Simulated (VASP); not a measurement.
# SnO2 (Imma) in VASP: single point with PBE

Aim: the single point of SnO2 with PBE.

All numbers are computed with VASP 6.6.1; they aren't measurements. Logs are shortened: lines on timing, memory, paths and dates and some standing lists are left out, and cuts for length are marked.

## (1) The cell of the first run

The structure is orthorhombic, space group Imma (No. 74). Conventional cell: a = 6.498 Å, b = 6.829 Å, c = 6.828 Å, α = 90.00°, β = 90.00°, γ = 90.00°. Within 2.8 Å of Sn (site symmetry mm2) lie 6 O at 2.09 to 2.10 Å. Sn (site symmetry 2/m) has 6 O at 2.09 Å within 2.8 Å. O (site symmetry m) has 3 Sn at 2.09 to 2.10 Å and 1 O at 2.64 Å within 2.8 Å. O (site symmetry m) has 3 Sn at 2.09 Å and 1 O at 2.64 Å within 2.8 Å.

## (2) Single point, PBE

The input, INCAR:

```
PREC = Accurate ; ENCUT = 600
EDIFF = 1E-6 ; ISMEAR = 0
SIGMA = 0.1 ; LREAL = F
LASPH = T ; NELM = 120
ALGO = Normal ; ISIF = 2
LWAVE = F ; LCHARG = F
GGA = PE ; NBANDS = 64
GGA_COMPAT = F
```

The input, KPOINTS:

```
regular mesh
0
Gamma
  4 4 4
```

The input, POSCAR:

```
SnO2
1.0
   -3.2488970000      3.4144700000      3.4140210000
    3.2488970000     -3.4144700000      3.4140210000
    3.2488970000      3.4144700000     -3.4140210000
Sn O
4 8
Direct
    0.9964010000      0.2464010000      0.7500000000
    0.0035990000      0.7535990000      0.2500000000
    0.5000000000      0.5000000000      0.5000000000
    0.5000000000      0.0000000000      0.0000000000
    0.1935040000      0.1962260000      0.5027220000
    0.6975650000      0.7540600000      0.9435050000
    0.1935040000      0.6907820000      0.9972780000
    0.3105550000      0.7540600000      0.5564950000
    0.6894450000      0.2459400000      0.4435050000
    0.3024350000      0.2459400000      0.0564950000
    0.8064960000      0.3092180000      0.0027220000
    0.8064960000      0.8037740000      0.4972780000
```

Potentials or basis: VASP PAW PBE potentials, release 64 (Sn_d, O).

Started as:

```bash
$ cat potpaw_PBE.64/Sn_d/POTCAR potpaw_PBE.64/O/POTCAR > POTCAR
$ mpirun -np 1 vasp_std > vasp.out
```

OUTCAR:

```text
PREC = Accurate
   ENCUT = 600
   EDIFF = 1E-6
   ISMEAR = 0
   LREAL = F
   LASPH = T
   NELM = 120
   ISIF = 2
   GGA = PE

 ion  position               nearest neighbor table
   1  0.996  0.246  0.750-  11 2.09  12 2.09   9 2.09  10 2.09   5 2.10   7 2.10   2 3.25   2 3.25

   2  0.004  0.754  0.250-   7 2.09   5 2.09   8 2.09   6 2.09  12 2.10  11 2.10   1 3.25   1 3.25

   3  0.500  0.500  0.500-   5 2.09  12 2.09   9 2.09   8 2.09  10 2.09   6 2.09   4 3.25   4 3.25

   4  0.500  0.000  0.000-   7 2.09  11 2.09  10 2.09   6 2.09   8 2.09   9 2.09   3 3.25   3 3.25

   5  0.194  0.196  0.503-   2 2.09   3 2.09   1 2.10
   6  0.698  0.754  0.944-   2 2.09   4 2.09   3 2.09
   7  0.194  0.691  0.997-   2 2.09   4 2.09   1 2.10
   8  0.311  0.754  0.556-   2 2.09   3 2.09   4 2.09
   9  0.689  0.246  0.444-   1 2.09   3 2.09   4 2.09
  10  0.302  0.246  0.056-   1 2.09   4 2.09   3 2.09
  11  0.806  0.309  0.003-   1 2.09   4 2.09   2 2.10
  12  0.806  0.804  0.497-   1 2.09   3 2.09   2 2.10

  LATTYP: Found a body centered orthorhombic cell.
 ALAT       =     6.4977940000
 B/A-ratio  =     1.0508246337
 C/A-ratio  =     1.0509628345

  Lattice vectors:

 A1 = (  -3.2488970000,  -3.4144700000,   3.4140210000)
 A2 = (   3.2488970000,  -3.4144700000,  -3.4140210000)
 A3 = (   3.2488970000,   3.4144700000,   3.4140210000)

Analysis of symmetry for initial positions (statically):
=====================================================================
 Subroutine PRICEL returns:
 Original cell was already a primitive cell.

 Routine SETGRP: Setting up the symmetry group for a
 body centered orthorhombic supercell.

 Subroutine GETGRP returns: Found  8 space group operations
 (whereof  4 operations were pure point group operations)
 out of a pool of  8 trial point group operations.

The static configuration has the point symmetry C_2h.
 The point group associated with its full space group is D_2h.

Analysis of symmetry for dynamics (positions and initial velocities):
=====================================================================
 Subroutine PRICEL returns:
 Original cell was already a primitive cell.

 Routine SETGRP: Setting up the symmetry group for a
 body centered orthorhombic supercell.

 Subroutine GETGRP returns: Found  8 space group operations
 (whereof  4 operations were pure point group operations)
 out of a pool of  8 trial point group operations.

The dynamic configuration has the point symmetry C_2h.
 The point group associated with its full space group is D_2h.

 Subroutine INISYM returns: Found  8 space group operations
 (whereof  4 operations are pure point group operations),
 and found     1 'primitive' translations

----------------------------------------------------------------------------------------

                                     Primitive cell

  volume of cell :     151.4905

  direct lattice vectors                    reciprocal lattice vectors
    -3.248897000  3.414470000  3.414021000     0.000000000  0.146435611  0.146454869
     3.248897000 -3.414470000  3.414021000     0.153898385  0.000000000  0.146454869
     3.248897000  3.414470000 -3.414021000     0.153898385  0.146435611  0.000000000

  length of vectors
     5.819748834  5.819748834  5.819748834     0.207104845  0.212447032  0.212433756

  position of ions in fractional coordinates (direct lattice)
     0.996401000  0.246401000  0.750000000
     0.003599000  0.753599000  0.250000000
     0.500000000  0.500000000  0.500000000
     0.500000000  0.000000000  0.000000000
     0.193504000  0.196226000  0.502722000
     0.697565000  0.754060000  0.943505000
     0.193504000  0.690782000  0.997278000
     0.310555000  0.754060000  0.556495000
     0.689445000  0.245940000  0.443505000
     0.302435000  0.245940000  0.056495000
     0.806496000  0.309218000  0.002722000
     0.806496000  0.803774000  0.497278000

  ion indices of the primitive-cell ions
   primitive index   ion index
                 1           1
                 2           2
                 3           3
                 4           4
                 5           5
                 6           6
                 7           7
                 8           8
                 9           9
                10          10
                11          11
                12          12

----------------------------------------------------------------------------------------

 KPOINTS: regular mesh

Automatic generation of k-mesh.
 Grid dimensions read from file:
 generate k-points for:    4    4    4

 Generating k-lattice:

  Cartesian coordinates                     Fractional coordinates (reciprocal lattice)
     0.000000000  0.036608903  0.036613717     0.250000000  0.000000000  0.000000000
     0.038474596  0.000000000  0.036613717     0.000000000  0.250000000  0.000000000
     0.038474596  0.036608903  0.000000000     0.000000000  0.000000000  0.250000000

  Length of vectors
     0.051776211  0.053111758  0.053108439

  Shift w.r.t. Gamma in fractional coordinates (k-lattice)
     0.000000000  0.000000000  0.000000000

 Subroutine IBZKPT returns following result:
 ===========================================

 Found     18 irreducible k-points:

 Following reciprocal coordinates:
            Coordinates               Weight
  0.000000  0.000000  0.000000      1.000000
  0.250000  0.000000 -0.000000      4.000000
  0.500000  0.000000 -0.000000      2.000000
  0.000000  0.250000 -0.000000      4.000000
  0.250000  0.250000 -0.000000      8.000000
  0.500000  0.250000 -0.000000      8.000000
[... 10 lines left out ...]
 -0.250000 -0.250000  0.250000      2.000000
  0.500000  0.500000  0.500000      1.000000
   k-points           NKPTS =     18   k-points in BZ     NKDIM =     18   number of bands    NBANDS=     64
   number of dos      NEDOS =    301   number of ions     NIONS =     12
   total plane-waves  NPLWV = 110592
   dimension x,y,z NGX =    48 NGY =   48 NGZ =   48
   dimension x,y,z NGXF=    96 NGYF=   96 NGZF=   96
   ions per type =               4   8
   NGX,Y,Z   is equivalent  to a cutoff of  13.71, 13.71, 13.71 a.u.
   NGXF,Y,Z  is equivalent  to a cutoff of  27.42, 27.42, 27.42 a.u.
 SYSTEM =  unknown system
   PREC   = accura    normal or accurate (medium, high low for compatibility)
   ISTART =      0    job   : 0-new  1-cont  2-samecut
   ICHARG =      2    charge: 1-file 2-atom 10-const
   ISPIN  =      1    spin polarized calculation?
   LNONCOLLINEAR =      F non collinear calculations
   LSORBIT =      F    spin-orbit coupling
   LASPH  =      T    aspherical Exc in radial PAW
   ENCUT  =  600.0 eV  44.10 Ry    6.64 a.u.  11.62 11.62 11.62*2*pi/ulx,y,z
   NELM   =    120;   NELMIN=  2; NELMDL= -5     # of ELM steps
   EDIFF  = 0.1E-05   stopping-criterion for ELM
   LREAL  =      F    real-space projection
   EDIFFG = 0.1E-04   stopping-criterion for IOM
   NSW    =      0    number of steps for IOM
   IBRION =     -1    ionic relax: 0-MD 1-quasi-New 2-CG
   NFREE  =      0    steps in history (QN), initial steepest desc. (CG)
   ISIF   =      2    stress and relaxation
   ISYM   =      2    0-nonsym 1-usesym 2-fastsym
   POTIM  = 0.5000    time-step for ionic-motion
   TEBEG  =    0.0;   TEEND  =   0.0 temperature during run
   PSTRESS=    0.0 pullay stress
   NELECT =     104.0000    total number of electrons
   NUPDOWN=      -1.0000    fix difference up-down
   EMIN   =  10.00;   EMAX   =-10.00  energy-range for DOS
   EFERMI =   0.00;   METHOD = LEGACY
   ISMEAR =     0;   SIGMA  =   0.10  broadening in eV -4-tet -1-fermi 0-gaus
   EFERMI_NEDOS =   21; number of points for ismear=-14 and -15
   IALGO  =     38    algorithm
   IMIX   =      4    mixing-type and parameters
     AMIX     =   0.40;   BMIX     =  1.00
     AMIX_MAG =   1.60;   BMIX_MAG =  1.00
  volume/ion in A,a.u.               =      12.62        85.19
  Fermi-wavevector in a.u.,A,eV,Ry     =   1.444189  2.729122 28.377438  2.085683
  Thomas-Fermi vector in A             =   2.562512
   LORBIT       =      0    0 simple, 1 ext, 2 COOP (PROOUT), +10 PAW based schemes
   GGA     = PE    functional components
   LHFCALC =     F    Hartree Fock is set to
   AEXX    =    0.0000 exact exchange contribution
   IVDW    =     0    specifies the selected vdW correction
   LEPSILON=     F    determine dielectric tensor
   LRPA    =     F    only Hartree local field effects (RPA)
 non-spin polarized calculation
 Gauss-broadening in eV      SIGMA  =   0.10
  energy-cutoff  :      600.00
  volume of cell :      151.49
 maximum number of plane-waves:      5069
 NGX is ok and might be reduce to    48

 number of electron     104.0000018 magnetization

 Free energy of the ion-electron system (eV)
  ---------------------------------------------------
  ext. energy  EPLUGINS =         0.00000000
  ---------------------------------------------------
  free energy    TOTEN  =       -74.63567891 eV

  energy without entropy =      -74.63567877  energy(sigma->0) =      -74.63567884

 E-fermi :   5.7955     XC(G=0): -10.9581

 val. band max:        5.4878358518   @ k =   0.0000   0.0000   0.0000
 cond. band min:       6.1032531820   @ k =   0.0000   0.0000   0.0000
 fundamental gap:      0.6154173302
 Fermi energy:         5.7955422932

 k-point     1 :       0.0000    0.0000    0.0000
  band No.  band energies     occupation
      1     -15.5404      2.00000
      2     -15.3307      2.00000
      3     -15.3301      2.00000
      4     -14.9300      2.00000
      5     -14.9297      2.00000
      6     -14.8801      2.00000
[... 56 lines left out ...]
     63      16.0155      0.00000
     64      16.0410      0.00000

 k-point     2 :       0.2500    0.0000   -0.0000
  band No.  band energies     occupation
      1     -15.4577      2.00000
      2     -15.4174      2.00000
      3     -15.4172      2.00000
      4     -14.9774      2.00000
      5     -14.7968      2.00000
      6     -14.7968      2.00000
[... 1128 lines left out ...]
     63      15.9168      0.00000
     64      15.9416      0.00000

------------------------ aborting loop because EDIFF is reached ----------------------------------------

  FORCE on cell =-STRESS in cart. coord.  units (eV):
  Direction    XX          YY          ZZ          XY          YZ          ZX
  --------------------------------------------------------------------------------------
  -------------------------------------------------------------------------------------
  Total       -0.7640682     -0.2250888     -0.1985917      0.0000000     -0.0000000      0.0000000
  in kB       -8.0808550     -2.3805590     -2.1003241      0.0000000     -0.0000000      0.0000000
  external PRESSURE =      -4.1872460 kB  Pullay stress =       0.0000000 kB

 VOLUME and BASIS-vectors are now :
 -----------------------------------------------------------------------------
  energy-cutoff  :      600.00
  volume of cell :      151.49
      direct lattice vectors                 reciprocal lattice vectors
    -3.248897000  3.414470000  3.414021000     0.000000000  0.146435611  0.146454869
     3.248897000 -3.414470000  3.414021000     0.153898385  0.000000000  0.146454869
     3.248897000  3.414470000 -3.414021000     0.153898385  0.146435611  0.000000000

 POSITION                                       TOTAL-FORCE (eV/Angst)
 -----------------------------------------------------------------------------------
      0.00000      5.12171      1.68244        -0.000000      0.000000      0.058531
      3.24890     -1.70723      1.73158         0.000000     -0.000000     -0.058531
      1.62445      1.70724      1.70701        -0.000000      0.000000      0.000000
     -1.62445      1.70724      1.70701         0.000000      0.000000      0.000000
      1.64214      1.70723     -0.38576        -0.031574      0.000000     -0.016895
      3.24890      3.02867      1.73473        -0.000000     -0.017707     -0.031596
      4.85566      1.70723     -0.38576         0.031574     -0.000000     -0.016895
      3.24890      0.38580      1.73473         0.000000      0.017707     -0.031596
      0.00000      3.02867      1.67929        -0.000000     -0.017707      0.031596
     -0.00000      0.38580      1.67929         0.000000      0.017707      0.031596
     -1.60676      1.70723      3.79978        -0.031574      0.000000      0.016895
      1.60676      1.70724      3.79978         0.031574     -0.000000      0.016895
 -----------------------------------------------------------------------------------
    total drift:                                0.000000      0.000000     -0.000000

  FREE ENERGIE OF THE ION-ELECTRON SYSTEM (eV)
  ---------------------------------------------------
  free  energy   TOTEN  =       -74.6356789085 eV

  energy  without entropy=      -74.6356787723  energy(sigma->0) =      -74.63567884
```

It took 4.7 min on 1 thread of Oxide Virtual Turin-like, shared host; peak memory 0.36 GiB.

Results:

- Free energy: -74.6357 eV
- Pressure: -0.4 GPa
- Largest force: 0.059 eV/Å
- Band gap on the k mesh: 0.62 eV

Forces on the atoms (eV/Å):
```
Sn   0.000  0.000  0.059
Sn   0.000  0.000 -0.059
Sn   0.000  0.000  0.000
Sn   0.000  0.000  0.000
O   -0.032  0.000 -0.017
O    0.000 -0.018 -0.032
O    0.032  0.000 -0.017
O    0.000  0.018 -0.032
O    0.000 -0.018  0.032
O    0.000  0.018  0.032
O   -0.032  0.000  0.017
O    0.032  0.000  0.017
```

Caveat: semilocal functionals underestimate gaps, and a narrow one can read as zero; spin-orbit coupling is left out, which moves the levels of the heavy elements.
